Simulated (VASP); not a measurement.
A run of VASP 6.6.1:

INCAR

```
PREC     = Accurate       # precision mode
ENCUT    = 520            # plane-wave cutoff, eV
EDIFF    = 1E-6           # SCF threshold, eV
ISMEAR   = 0              # smearing method
SIGMA    = 0.04           # smearing width, eV
LREAL    = False          # projectors in reciprocal space
LASPH    = True           # aspherical terms in the spheres
NELM     = 120            # most SCF steps
ALGO     = Normal         # electronic algorithm
ISIF     = 2              # what is computed and relaxed
LWAVE    = False          # write WAVECAR
LCHARG   = False          # write CHGCAR
LDIPOL   = True         
IDIPOL   = 3            
DIPOL    = 0.5 0.5 0.514
GGA      = PS             # functional
IVDW     = 12             # dispersion correction
NBANDS   = 30             # bands
GGA_COMPAT= False        
NELMDL   = -8
```

Contents of KPOINTS:

```
Automatic mesh
0
Gamma
  12 12 1
```

The input POSCAR:

```
GaWS2N
1.0
    3.1512734895      0.0000000000      0.0000000000
   -1.5756367447      2.7290828962      0.0000000000
    0.0000000000      0.0000000000     21.3400000000
S W Ga N
2 1 1 1
Direct
    0.6666666667      0.3333333333      0.3567153123
    0.6666666667      0.3333333333      0.5030965555
    0.3333333333      0.6666666667      0.4299499772
    0.3333333333      0.6666666667      0.6404832492
    0.0000000000      0.0000000000      0.6419198544
```

Potentials or basis: VASP PAW PBE potentials, release 64 (S, W_sv, Ga_d, N).

The run is started by

```console
$ cat potpaw_PBE.64/S/POTCAR potpaw_PBE.64/W_sv/POTCAR potpaw_PBE.64/Ga_d/POTCAR potpaw_PBE.64/N/POTCAR > POTCAR
$ mpirun -np 1 vasp_std > vasp.out
```

Hardware: 1 thread of Intel(R) Xeon(R) Processor (Emerald Rapids), with other jobs on the host.

Estimate the wall time of this run.

Run time: 4.1 min on 1 thread of Intel(R) Xeon(R) Processor (Emerald Rapids) (shared host), peak memory 0.38 GiB. Counts: scf iterations 28, k points 19.
